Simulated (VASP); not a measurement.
CsGe3Cl:

```
CELL_PARAMETERS angstrom
5.06979 0.00000 0.00000
0.00000 5.06979 0.00000
0.00000 0.00000 5.06979
ATOMIC_POSITIONS crystal
Cs 0.00000 0.00000 0.00000
Ge 0.00000 0.50000 0.50000
Ge 0.50000 0.00000 0.50000
Ge 0.50000 0.50000 0.00000
Cl 0.50000 0.50000 0.50000
```

The cell was generated, and may not be a known phase.

| Item | Value |
| --- | --- |
| Program | VASP 6.6.1 |
| Task | relaxation of cell and atoms |
| Functional | PBE |
| Potentials or basis | VASP PAW PBE potentials, release 64 (Cs_sv, Ge_d, Cl) |
| Cutoff | 600 eV |
| k mesh | 4 × 4 × 4 |
| Occupations | gaussian, width 0.1 eV |
| Spin | no spin polarisation |

At the start: pressure 5.7 GPa; volume 26.06 Å³/atom.

Where does the relaxation end?

Over 4 steps the energy falls by 75.8 meV/atom and the volume is 31.10 Å³/atom (+19.3 %); space group Pm-3m (No. 221, to 0.1 Å) before and after.

The path:
```
step  energy change (eV)  largest force (eV/Å)  pressure (GPa)  volume (Å³)
   1              0.0000                0.0000            5.70       130.31
   2             -0.3576                0.0000            1.09       148.60
   3             -0.3772                0.0000           -0.30       157.53
   4             -0.3792                0.0000           -0.10       155.51
```

Final structure:
```yaml
crystal:
  lattice:
    - [5.37753, 0.00000, 0.00000]
    - [0.00000, 5.37753, 0.00000]
    - [0.00000, 0.00000, 5.37753]
  atoms:
    - { symbol: Cs, position: [0.00000, 0.00000, 0.00000] }
    - { symbol: Ge, position: [0.00000, 0.50000, 0.50000] }
    - { symbol: Ge, position: [0.50000, 0.00000, 0.50000] }
    - { symbol: Ge, position: [0.50000, 0.50000, 0.00000] }
    - { symbol: Cl, position: [0.50000, 0.50000, 0.50000] }
```

Caveat: the volume moved by over 15 % at a fixed basis, so the end points are rough.

Cost: the PBE cell relaxation behind this (5 atoms in its input) took 3.6 min of wall time on one MPI rank of virtual AMD Turin. Launch command: `mpirun -np 1 vasp_std > vasp.out`. The host was shared with other jobs.
